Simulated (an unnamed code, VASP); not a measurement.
# Al2Cu: VASP beside the unnamed code

File INCAR:

```
PREC = Accurate
ENCUT = 520
EDIFF = 1E-6
ISMEAR = 0
SIGMA = 0.15
LREAL = F
LASPH = T
NELM = 80
ALGO = Fast
ISIF = 2
LWAVE = F
LCHARG = T
GGA = PE
LELF = T
LVHAR = T
NBANDS = 26
```

File KPOINTS:

```
Automatic mesh
0
Gamma
  10 10 10
```

File POSCAR:

```
Al2Cu
1.0
   -3.0867000000      3.0867000000      2.4901000000
    3.0867000000     -3.0867000000      2.4901000000
    3.0867000000      3.0867000000     -2.4901000000
Al Cu
4 2
Direct
    0.1587211657      0.6587211657      0.8174423314
    0.6587211657      0.8412788343      0.5000000000
    0.8412788343      0.3412788343      0.1825576686
    0.3412788343      0.1587211657      0.5000000000
    0.7500000000      0.7500000000      0.0000000000
    0.2500000000      0.2500000000      0.0000000000
```

Input for the unnamed code:

```yaml
crystal:
  lattice:
    - [-3.0867, 3.0867, 2.4901]
    - [3.0867, -3.0867, 2.4901]
    - [3.0867, 3.0867, -2.4901]
  atoms:
    - { symbol: Al, position: [0.1587211657, 0.6587211657, 0.8174423314] }
    - { symbol: Al, position: [0.6587211657, 0.8412788343, 0.5] }
    - { symbol: Al, position: [0.8412788343, 0.3412788343, 0.1825576686] }
    - { symbol: Al, position: [0.3412788343, 0.1587211657, 0.5] }
    - { symbol: Cu, position: [0.75, 0.75, 0.0] }
    - { symbol: Cu, position: [0.25, 0.25, 0.0] }
basis:
  ecutwfc: 520.0
kpoints:
  mp_grid: { grid: [10, 10, 10] }
hamiltonian:
  xc: pbe
  pseudopotentials: { kind: paw, paw: { folder: soft_1 } }
scf:
  occupations: { method: gaussian, width: 0.15 }
output:
  forces: true
  stress: true
  eigenvalues: true
  write_density: true
  write_potential: true
  elf: true
  volumetric_format: npy
```

Alike in both runs: task single point; functional PBE; k mesh 10 × 10 × 10; occupations gaussian, width 0.15 eV; no spin polarisation.

|  | VASP | unnamed code |
| --- | --- | --- |
| version | VASP 6.6.1 | unnamed code |
| potentials or method | VASP PAW PBE potentials, release 64 (Al, Cu) | scalar-relativistic, plane waves, PAW |
| plane-wave cutoff (eV) | 520 | 520 |
| valence electrons in the cell | 34 | 50 |

|  | VASP | unnamed code | unnamed code less VASP |
| --- | --- | --- | --- |
| gap on the k mesh at the Fermi level (eV) | none | none | - |
| pressure (GPa) | -5.0 | -5.2 | -0.15 |
| rms of the force components (eV/Å) | 0.010 | 0.011 | +0.0016 |

Atom by atom the forces differ by 0.002 eV/Å (rms over components). A gap of «none» marks a metal or a gap that the smearing closes. VASP's potentials hold 34 valence electrons a cell and the unnamed code's 50, so a difference there can come from the potentials and not from the codes.

Run times:

- unnamed code: 4.9 s of wall time on 4 threads of an Intel Xeon 6975P-C (Granite Rapids), started by `dft run input.yaml --threads 4 --pin off --max-ram 8192MiB --backend cpu --events-out ev --progress --plain --runs-dir out`.

Each time is that of a single run on a shared host, so it is rough. A run may also have computed things that aren't shown. The unnamed code was a development build.
